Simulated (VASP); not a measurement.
Here is a VASP 6.6.1 calculation.

Contents of INCAR:

```
PREC = Accurate
ENCUT = 520
EDIFF = 1E-7
ISMEAR = 0
SIGMA = 0.1
LREAL = False
LASPH = True
NELM = 60
ALGO = Fast
ISIF = 2
LWAVE = False
LCHARG = False
GGA = PS
NBANDS = 15
```

KPOINTS

```
regular mesh
0
Gamma
  18 18 12
```

The input POSCAR:

```
Fe
1.0
    2.4779594897      0.0000000000      0.0000000000
   -1.2389797448      2.1459758676      0.0000000000
    0.0000000000      0.0000000000      3.9125874613
Fe
2
Direct
    0.3333333333      0.6666666667      0.2500000000
    0.6666666667      0.3333333333      0.7500000000
```

Potentials or basis: VASP PAW PBE potentials, release 64 (Fe).

Launch:

```bash
$ cat potpaw_PBE.64/Fe/POTCAR > POTCAR
$ mpirun -np 1 vasp_std > vasp.out
```

Question: Predict the band gap on the k mesh.

Answer: Zero (band 8 reaches 7.39 eV, above the bottom of band 9 at 5.52 eV).

Question: What does it give for the pressure?

Answer: -16.8 GPa.

Stress tensor (GPa, compression positive):
```
-16.80   0.00   0.00
  0.00 -16.80   0.00
  0.00   0.00 -16.92
```

Caveat: the PAW data sets were made with another functional, which shifts forces and pressure a little; the run has no spin polarisation. Spin polarisation is off, so any magnetic state and its effect on volume and gap are missing.

The PBEsol single point behind this (2 atoms in its input) needed 35 s (wall time) on one MPI rank of Intel Xeon 6975P-C (Granite Rapids). The host was shared, so the time is rough.
